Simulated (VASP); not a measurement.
Here is a VASP 6.6.1 calculation.

The input POSCAR:

```
H22CO11
1.0
    6.8746390000      0.0000000000      0.0000000000
    0.0000000000      6.8746390000      0.0000000000
    0.0000000000      0.0000000000      6.8746390000
O H C
11 22 1
Direct
    0.4503800127      0.1643577212      0.3333847785
    0.0974887554      0.4394994414      0.5594766503
    0.8508519502      0.7137392960      0.7130992624
    0.7663966064     -0.0047711596      0.1749037295
    0.4304807860      0.8073296649      0.0442641425
    0.6360915824      0.5168562306      0.3089616778
    0.2646829892      0.7570433880      0.4239786264
   -0.0198264956      0.6581000108      0.1547135784
    0.9547410417      0.2893679217      0.9607631761
    0.1597029313     -0.0204810754      0.7857721693
    0.5459632135      0.3419525011      0.8941414960
    0.3501129296      0.2195751661      0.2469656952
    0.5569310621      0.2672431236      0.3059360644
    0.0871463942      0.3126418711      0.6175306078
   -0.0070840083      0.5220055919      0.6130503725
    0.7626000434      0.7793718332      0.6223599523
    0.9608940920      0.7977000683      0.7492029763
    0.6609219771      0.0529336886      0.2581662833
    0.8545175972      0.1095912091      0.1166752174
    0.5466759782      0.8862138070      0.0488025626
    0.3480037279      0.8089006565      0.1614921162
    0.7739315475      0.5389955749      0.2907643587
    0.5652369528      0.5789976754      0.2008250906
    0.2359978466      0.8560594964      0.5194163650
    0.2595481741      0.6389426412      0.5082594155
   -0.0938085622      0.7724914719      0.1315269064
    0.0705782515      0.6839922794      0.2583844766
    0.9901901758      0.4235131474      1.0027726547
    0.8171047236      0.3301991566      0.9355691259
    0.2338740987     -0.0935321840      0.8945487901
    0.0718728649      0.0682072179      0.8601906224
    0.4739012478      0.5755356754      0.7099427330
    0.4862364409      0.3421997868      0.6025770953
    0.4948478022      0.4175637441      0.7465119259
```

The input INCAR.step1:

```
SYSTEM = H22CO11
  PREC = Accurate
  ENCUT = 580
  ISMEAR = -1
  SIGMA = 0.02
  LREAL = Auto
  LASPH = .True.
  NELM = 120
  NBANDS = 69
  GGA = PE
  ALGO = Normal
  EDIFF = 1E-5
  LWAVE = .True.
  LCHARG = .False.
  GGA_COMPAT = .False.
```

INCAR.step2

```
SYSTEM = H22CO11
  PREC = Accurate
  ENCUT = 580
  EDIFF = 1E-6
  ISMEAR = -1
  SIGMA = 0.02
  LREAL = Auto
  LASPH = .True.
  NELM = 120
  ALGO = Normal
  ISIF = 2
  LWAVE = .False.
  LCHARG = .False.
  METAGGA = R2SCAN
  LMIXTAU = .True.
  IVDW = 12
  VDW_S6 = 1.0
  VDW_S8 = 0.78981345
  VDW_A1 = 0.49484001
  VDW_A2 = 5.73083694
  NBANDS = 69
  ISTART = 1
  GGA_COMPAT = .False.
```

Contents of KPOINTS:

```
Automatic mesh
0
Gamma
  1 1 1
  0 0 0
```

Potentials or basis: VASP PAW PBE potentials, release 64 (O, H, C).

Run with:

```bash
$ cat potpaw_PBE.64/O/POTCAR potpaw_PBE.64/H/POTCAR potpaw_PBE.64/C/POTCAR > POTCAR
$ cp INCAR.step1 INCAR
$ mpirun -np 1 vasp_gam > vasp.out
$ cp INCAR.step2 INCAR
$ mpirun -np 1 vasp_gam > vasp.out
```

(1) What does it give for the dispersion energy per atom?

(2) What does it give for the band gap on the k mesh?

(3) Estimate the largest force.

Answers

(1) -0.019 eV.

(2) 4.08 eV.

(3) 3.847 eV/Å.

Caveat: the k points lie up to 0.91 Å⁻¹ apart; the PAW data sets were made with another functional, which shifts forces and pressure a little.

Run time: the r2SCAN+D3(BJ) single point behind this (34 atoms in its input) took 2.9 min on one MPI rank of AMD EPYC (Zen 3). The host was shared with other jobs, which can slow a run.
